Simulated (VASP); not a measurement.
# Al6Cl in VASP: single point with PBEsol

Aim: the single point of Al6Cl with PBEsol.

All numbers are computed with VASP 6.6.1; they aren't measurements. Logs are shortened: lines on timing, memory, paths and dates and some standing lists are left out, and cuts for length are marked.

**1. The cell of the first run**

The cell holds a slab with vacuum, 14 atoms: a = 5.728 Å, b = 5.728 Å, c = 16.677 Å, α = 90.00°, β = 90.00°, γ = 60.00°.

**2. Single point, PBEsol**

File INCAR:

```
PREC = Accurate
ENCUT = 400
EDIFF = 1E-6
ISMEAR = 0
SIGMA = 0.1
LREAL = F
LASPH = T
NELM = 120
ALGO = Normal
ISIF = 2
LWAVE = F
LCHARG = F
GGA = PS
NBANDS = 38
GGA_COMPAT = F
NELMDL = -8
```

File KPOINTS:

```
regular mesh
0
Gamma
  3 3 1
```

File POSCAR:

```
Al6Cl
1.0
    5.7275650000      0.0000000000      0.0000000000
    2.8637820000      4.9602170000      0.0000000000
    0.0000000000      0.0000000000     16.6765370000
Al Cl
12 2
Direct
    0.1666667000      0.1666667000      0.0599645000
    0.6666667000      0.1666667000      0.0599645000
    0.1666667000      0.6666667000      0.0599645000
    0.6666667000      0.6666667000      0.0599645000
   -0.1770955176      0.3381922318      0.1951138299
    0.3213252839      0.3393335918      0.1987532245
   -0.1770418565      0.8386712371      0.1952128072
    0.3312106723      0.8343139278      0.1971264011
   -0.0143376583      0.0073024040      0.3249369761
    0.5023777185      0.0087965084      0.3330307599
    0.0181687607      0.4907837476      0.3362214637
    0.5021596534      0.4891006085      0.3331008678
    0.2042681291      0.3989333519      0.4612315059
    0.5405574208     -0.2695408063      0.4435256769
```

Potentials or basis: VASP PAW PBE potentials, release 64 (Al, Cl).

Started as:

```console
cat potpaw_PBE.64/Al/POTCAR potpaw_PBE.64/Cl/POTCAR > POTCAR
mpirun -np 1 vasp_std > vasp.out
```

OUTCAR:

```text
PREC = Accurate
   ENCUT = 400
   EDIFF = 1E-6
   ISMEAR = 0
   LREAL = F
   LASPH = T
   NELM = 120
   ISIF = 2
   GGA = PS
   NELMDL = -8

 ion  position               nearest neighbor table
   1  0.167  0.167  0.060-   8 2.82   5 2.83   6 2.83   3 2.86   3 2.86   2 2.86   2 2.86   4 2.86
                             4 2.86
   2  0.667  0.167  0.060-   5 2.78   7 2.78   4 2.86   4 2.86   1 2.86   1 2.86   3 2.86   3 2.86
                             6 2.88
   3  0.167  0.667  0.060-   8 2.82   7 2.83   6 2.83   1 2.86   1 2.86   4 2.86   4 2.86   2 2.86
                             2 2.86
   4  0.667  0.667  0.060-   5 2.78   7 2.78   8 2.83   2 2.86   2 2.86   3 2.86   3 2.86   1 2.86
                             1 2.86
   5  0.823  0.338  0.195-   9 2.72   2 2.78   4 2.78  12 2.80   1 2.83   8 2.83   6 2.86   7 2.86
                             7 2.87   6 2.87   8 2.90  11 2.92
   6  0.321  0.339  0.199-  11 2.74  10 2.78  12 2.78   1 2.83   3 2.83   7 2.86   5 2.86   8 2.86
                             8 2.86   5 2.87   7 2.87   2 2.88
   7  0.823  0.839  0.195-   9 2.72   2 2.78   4 2.78  10 2.80   3 2.83   8 2.83   6 2.86   5 2.86
                             5 2.87   6 2.87   8 2.90  11 2.92
   8  0.331  0.834  0.197-   9 2.74   3 2.82   1 2.82   4 2.83   5 2.83   7 2.83  12 2.84  10 2.84
                             6 2.86   6 2.86   7 2.90   5 2.90
   9  0.986  0.007  0.325-   5 2.72   7 2.72   8 2.74  10 2.77  12 2.77  11 2.87  11 2.88  12 2.97
                            10 2.97
  10  0.502  0.009  0.333-  14 2.37  12 2.75   9 2.77  11 2.77   6 2.78   7 2.80   8 2.84  13 2.94
                            11 2.96   9 2.97  12 2.98
  11  0.018  0.491  0.336-  13 2.28   6 2.74  10 2.77  12 2.77   9 2.87   9 2.88   7 2.92   5 2.92
                            12 2.96  10 2.96  14 2.97
  12  0.502  0.489  0.333-  14 2.38  10 2.75  11 2.77   9 2.77   6 2.78   5 2.80   8 2.84  13 2.94
                            11 2.96   9 2.97  10 2.98
  13  0.204  0.399  0.461-  11 2.28  12 2.94  10 2.94
  14  0.541  0.730  0.444-  10 2.37  12 2.38  11 2.97

  LATTYP: Found a hexagonal cell.
 ALAT       =     5.7275649303
 C/A-ratio  =     2.9116277516

  Lattice vectors:

 A1 = (  -2.8637820000,  -4.9602170000,   0.0000000000)
 A2 = (   5.7275650000,   0.0000000000,   0.0000000000)
 A3 = (   0.0000000000,   0.0000000000,  16.6765370000)

Analysis of symmetry for initial positions (statically):
=====================================================================
 Subroutine PRICEL returns:
 Original cell was already a primitive cell.

 Routine SETGRP: Setting up the symmetry group for a
 hexagonal supercell.

 Subroutine GETGRP returns: Found  1 space group operations
 (whereof  1 operations were pure point group operations)
 out of a pool of 24 trial point group operations.

The static configuration has the point symmetry C_1 .

Analysis of symmetry for dynamics (positions and initial velocities):
=====================================================================
 Subroutine PRICEL returns:
 Original cell was already a primitive cell.

 Routine SETGRP: Setting up the symmetry group for a
 hexagonal supercell.

 Subroutine GETGRP returns: Found  1 space group operations
 (whereof  1 operations were pure point group operations)
 out of a pool of 24 trial point group operations.

The dynamic configuration has the point symmetry C_1 .

 Subroutine INISYM returns: Found  1 space group operations
 (whereof  1 operations are pure point group operations),
 and found     1 'primitive' translations

----------------------------------------------------------------------------------------

                                     Primitive cell

  volume of cell :     473.7798

  direct lattice vectors                    reciprocal lattice vectors
     5.727565000  0.000000000  0.000000000     0.174594265 -0.100802024  0.000000000
     2.863782000  4.960217000  0.000000000     0.000000000  0.201604083  0.000000000
     0.000000000  0.000000000 16.676537000     0.000000000  0.000000000  0.059964488

  length of vectors
     5.727565000  5.727564930 16.676537000     0.201604081  0.201604083  0.059964488

  position of ions in fractional coordinates (direct lattice)
     0.166666700  0.166666700  0.059964500
     0.666666700  0.166666700  0.059964500
     0.166666700  0.666666700  0.059964500
     0.666666700  0.666666700  0.059964500
     0.822904482  0.338192232  0.195113830
[... 40 lines left out ...]
     0.000000000  0.000000000  0.059964488     0.000000000  0.000000000  1.000000000

  Length of vectors
     0.067201360  0.067201361  0.059964488

  Shift w.r.t. Gamma in fractional coordinates (k-lattice)
     0.000000000  0.000000000  0.000000000

 Subroutine IBZKPT returns following result:
 ===========================================

 Found      5 irreducible k-points:

 Following reciprocal coordinates:
            Coordinates               Weight
  0.000000  0.000000  0.000000      1.000000
  0.333333  0.000000  0.000000      2.000000
  0.333333  0.333333  0.000000      2.000000
  0.000000  0.333333  0.000000      2.000000
 -0.333333  0.333333  0.000000      2.000000
   k-points           NKPTS =      5   k-points in BZ     NKDIM =      5   number of bands    NBANDS=     38
   number of dos      NEDOS =    301   number of ions     NIONS =     14
   total plane-waves  NPLWV = 179200
   dimension x,y,z NGX =    40 NGY =   40 NGZ =  112
   dimension x,y,z NGXF=    80 NGYF=   80 NGZF=  224
   ions per type =              12   2
   NGX,Y,Z   is equivalent  to a cutoff of  11.61, 11.61, 11.17 a.u.
   NGXF,Y,Z  is equivalent  to a cutoff of  23.22, 23.22, 22.33 a.u.
 SYSTEM =  unknown system
   PREC   = accura    normal or accurate (medium, high low for compatibility)
   ISTART =      0    job   : 0-new  1-cont  2-samecut
   ICHARG =      2    charge: 1-file 2-atom 10-const
   ISPIN  =      1    spin polarized calculation?
   LNONCOLLINEAR =      F non collinear calculations
   LSORBIT =      F    spin-orbit coupling
   LASPH  =      T    aspherical Exc in radial PAW
   ENCUT  =  400.0 eV  29.40 Ry    5.42 a.u.   9.34  9.34 27.20*2*pi/ulx,y,z
   NELM   =    120;   NELMIN=  2; NELMDL= -8     # of ELM steps
   EDIFF  = 0.1E-05   stopping-criterion for ELM
   LREAL  =      F    real-space projection
   EDIFFG = 0.1E-04   stopping-criterion for IOM
   NSW    =      0    number of steps for IOM
   IBRION =     -1    ionic relax: 0-MD 1-quasi-New 2-CG
   NFREE  =      0    steps in history (QN), initial steepest desc. (CG)
   ISIF   =      2    stress and relaxation
   ISYM   =      2    0-nonsym 1-usesym 2-fastsym
   POTIM  = 0.5000    time-step for ionic-motion
   TEBEG  =    0.0;   TEEND  =   0.0 temperature during run
   PSTRESS=    0.0 pullay stress
   NELECT =      50.0000    total number of electrons
   NUPDOWN=      -1.0000    fix difference up-down
   EMIN   =  10.00;   EMAX   =-10.00  energy-range for DOS
   EFERMI =   0.00;   METHOD = LEGACY
   ISMEAR =     0;   SIGMA  =   0.10  broadening in eV -4-tet -1-fermi 0-gaus
   EFERMI_NEDOS =   21; number of points for ismear=-14 and -15
   IALGO  =     38    algorithm
   IMIX   =      4    mixing-type and parameters
     AMIX     =   0.40;   BMIX     =  1.00
     AMIX_MAG =   1.60;   BMIX_MAG =  1.00
  volume/ion in A,a.u.               =      33.84       228.37
  Fermi-wavevector in a.u.,A,eV,Ry     =   0.773641  1.461969  8.143358  0.598520
  Thomas-Fermi vector in A             =   1.875528
   LORBIT       =      0    0 simple, 1 ext, 2 COOP (PROOUT), +10 PAW based schemes
   GGA     = PS    functional components
   LHFCALC =     F    Hartree Fock is set to
   AEXX    =    0.0000 exact exchange contribution
   IVDW    =     0    specifies the selected vdW correction
   LEPSILON=     F    determine dielectric tensor
   LRPA    =     F    only Hartree local field effects (RPA)
 non-spin polarized calculation
 Gauss-broadening in eV      SIGMA  =   0.10
  energy-cutoff  :      400.00
  volume of cell :      473.78
 maximum number of plane-waves:      8623
 NGX is ok and might be reduce to    40
   NGX = 19   NGY = 19   NGZ = 55

 number of electron      50.0000000 magnetization

 Free energy of the ion-electron system (eV)
  ---------------------------------------------------
  ext. energy  EPLUGINS =         0.00000000
  ---------------------------------------------------
  free energy    TOTEN  =       -53.12437143 eV

  energy without entropy =      -53.07160039  energy(sigma->0) =      -53.09798591

 E-fermi :   1.4428     XC(G=0):  -5.9809

 val. band max:        1.4219506969   @ k =   0.0000   0.0000   0.0000
 cond. band min:       1.4850499988   @ k =   0.3333   0.3333   0.0000
 fundamental gap:      0.0630993019
 Fermi energy:         1.4427797831

 k-point     1 :       0.0000    0.0000    0.0000
  band No.  band energies     occupation
      1     -15.3126      2.00000
      2     -14.1761      2.00000
      3      -9.0704      2.00000
      4      -7.3334      2.00000
      5      -5.0598      2.00000
      6      -4.5965      2.00000
[... 189 lines left out ...]
     36       4.9502      0.00000
     37       5.2995      0.00000
 [bands above 37 left out]

------------------------ aborting loop because EDIFF is reached ----------------------------------------

  FORCE on cell =-STRESS in cart. coord.  units (eV):
  Direction    XX          YY          ZZ          XY          YZ          ZX
  --------------------------------------------------------------------------------------
  -------------------------------------------------------------------------------------
  Total       -1.3088896     -0.8254602      0.2622592      0.4415222      0.0334186     -0.0604841
  in kB       -4.4262609     -2.7914520      0.8868799      1.4930920      0.1130114     -0.2045386
  external PRESSURE =      -2.1102777 kB  Pullay stress =       0.0000000 kB

 VOLUME and BASIS-vectors are now :
 -----------------------------------------------------------------------------
  energy-cutoff  :      400.00
  volume of cell :      473.78
      direct lattice vectors                 reciprocal lattice vectors
     5.727565000  0.000000000  0.000000000     0.174594265 -0.100802024  0.000000000
     2.863782000  4.960217000  0.000000000     0.000000000  0.201604083  0.000000000
     0.000000000  0.000000000 16.676537000     0.000000000  0.000000000  0.059964488

 POSITION                                       TOTAL-FORCE (eV/Angst)
 -----------------------------------------------------------------------------------
      1.43189      0.82670      1.00000        -0.169912     -0.264525     -0.002881
      4.29567      0.82670      1.00000         0.124655     -0.073991     -0.166123
      2.86378      3.30681      1.00000         0.143559      0.279357     -0.000755
      5.72756      3.30681      1.00000        -0.087704      0.051791      0.081229
      5.68175      1.67751      3.25382         0.003315      0.007998      0.006167
      2.81219      1.68317      3.31452         0.001290     -0.001051      0.011620
      7.11532      4.15999      3.25547        -0.006645     -0.007378      0.002406
      4.28632      4.13838      3.28739         0.004637     -0.000310      0.020226
      5.66636      0.03622      5.41882        -0.001486      0.004761      0.005142
      2.90259      0.04363      5.55380        -0.008124     -0.005532      0.010107
      1.50956      2.43439      5.60701        -0.004911      0.001552      0.013721
      4.27683      2.42605      5.55497         0.003701      0.008557      0.013425
      2.31242      1.97880      7.69174        -0.001696      0.000337     -0.006518
      5.18795      3.62324      7.39647        -0.000681     -0.001565      0.012235
 -----------------------------------------------------------------------------------
    total drift:                                0.000123     -0.000096     -0.000781

  FREE ENERGIE OF THE ION-ELECTRON SYSTEM (eV)
  ---------------------------------------------------
  free  energy   TOTEN  =       -53.1243714286 eV

  energy  without entropy=      -53.0716003854  energy(sigma->0) =      -53.09798591
```

Wall time 3.1 min (1 thread of Intel Xeon 8481C, shared host); peak memory 0.42 GiB.

What came out:

```yaml
Free_energy: -53.1244 eV
Largest_force: 0.314 eV/Å
Band_gap_on_the_k_mesh: zero (bands 25 and 26 overlap by 0.24 eV)
```

Forces in eV/Å, atoms in the order of the input:
```
Al  -0.170 -0.265 -0.003
Al   0.125 -0.074 -0.166
Al   0.144  0.279 -0.001
Al  -0.088  0.052  0.081
Al   0.003  0.008  0.006
Al   0.001 -0.001  0.012
Al  -0.007 -0.007  0.002
Al   0.005  0.000  0.020
Al  -0.001  0.005  0.005
Al  -0.008 -0.006  0.010
Al  -0.005  0.002  0.014
Al   0.004  0.009  0.013
Cl  -0.002  0.000 -0.007
Cl  -0.001 -0.002  0.012
```

Caveat: the k points lie up to 0.42 Å⁻¹ apart; there is no dipole correction, which matters where the two faces differ; the PAW data sets were made with another functional, which shifts forces and pressure a little.

The gap in the log of VASP goes by the Fermi energy; the results here count the filled bands.